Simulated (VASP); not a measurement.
Write the native input for VASP 6.6.1 that does the following.

| Quantity | Value |
| --- | --- |
| Task | single point |
| Functional | PBE |
| Potentials or basis | VASP PAW PBE potentials, release 64 (Ti_sv) |
| Cutoff | 500 eV |
| k mesh | 18 × 18 × 10 |
| Occupations | gaussian, width 0.1 eV |
| Spin | no spin polarisation |
| Dipole correction | no |
| Further INCAR settings | ALGO = Normal; EDIFF = 1e-06; NBANDS = 19 |

The structure of Ti lies in POSCAR:

```
Ti
1.0
    2.9387565294      0.0000000000      0.0000000000
   -1.4693782647      2.5450378100      0.0000000000
    0.0000000000      0.0000000000      4.6492623854
Ti
2
Direct
    0.3333333333      0.6666666667      0.2500000000
    0.6666666667      0.3333333333      0.7500000000
```

These files were run (other wordings do the same):

INCAR

```
ALGO = Normal
EDIFF = 1E-6
ENCUT = 500
GGA = PE
GGA_COMPAT = F
ISIF = 2
ISMEAR = 0
LASPH = T
LCHARG = F
LREAL = F
LWAVE = F
NBANDS = 19
NELM = 120
PREC = Accurate
SIGMA = 0.1
```

KPOINTS

```
k-points
0
Gamma
  18 18 10
```

Potentials or basis: VASP PAW PBE potentials, release 64 (Ti_sv).

Run with:

```console
$ cat potpaw_PBE.64/Ti_sv/POTCAR > POTCAR
$ mpirun -np 1 vasp_std > vasp.out
```

Results of the run:

The pressure is -0.3 GPa and the band gap on the k mesh is zero (bands 12 and 13 overlap by 1.10 eV).

It took 90 s on 1 thread of Intel(R) Xeon(R) Processor (Emerald Rapids), with other jobs on the host, peak memory 0.24 GiB.
